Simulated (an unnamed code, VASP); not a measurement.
**One calculation of W2Se, two programs**

```
W Se
1.0
     0.00000    2.97601    2.97601
     2.97601    0.00000    2.97601
     2.97601    2.97601    0.00000
W Se
2 1
Cartesian
  4.4640 4.4640 4.4640
  1.4880 1.4880 1.4880
  0.0000 0.0000 0.0000
```

Change from the starting cell: species swapped into the ZrH2 type (Fm-3m, No. 225).

Alike in both runs: functional PBE; k mesh 6 × 6 × 6; occupations gaussian, width 0.2 eV; no spin polarisation.

The unnamed code relaxed the structure, and its values are those at the end. VASP's run is a single point on that final structure, the one shown.

```csv
,VASP,unnamed code
version,VASP 6.6.1,unnamed code
potentials or method,"VASP PAW PBE potentials, release 64 (W_sv, Se)","scalar-relativistic, plane waves, PAW"
plane-wave cutoff (eV),500,420
valence electrons in the cell,34,44
```

|  | VASP | unnamed code | unnamed code less VASP |
| --- | --- | --- | --- |
| gap on the k mesh at the Fermi level (eV) | none | none | - |
| pressure (GPa) | 0.0 | -0.5 | -0.48 |

A gap of «none» marks a metal or a gap that the smearing closes. VASP's potentials hold 34 valence electrons a cell and the unnamed code's 44, so a difference there can come from the potentials and not from the codes.

Spin-orbit coupling is off throughout.

Run times:

|  | unnamed code | VASP |
| --- | --- | --- |
| wall time | 7.7 s | not given |
| run on | 1 thread | 1 core |
| processor | Intel Xeon at 2.7 GHz | Intel Xeon 8259CL |
| launch command | `dft run input.yaml --threads 1 --pin off --max-ram 2560MiB --backend cpu --events-out ev --progress --plain --runs-dir out` | `mpirun -np 1 vasp_std > vasp.out` |

Each run was timed once on a host shared with other jobs, which can slow it. The unnamed code's time covers its whole relaxation, of 4 steps. The unnamed code was a development build. These times show the scale of the cost.
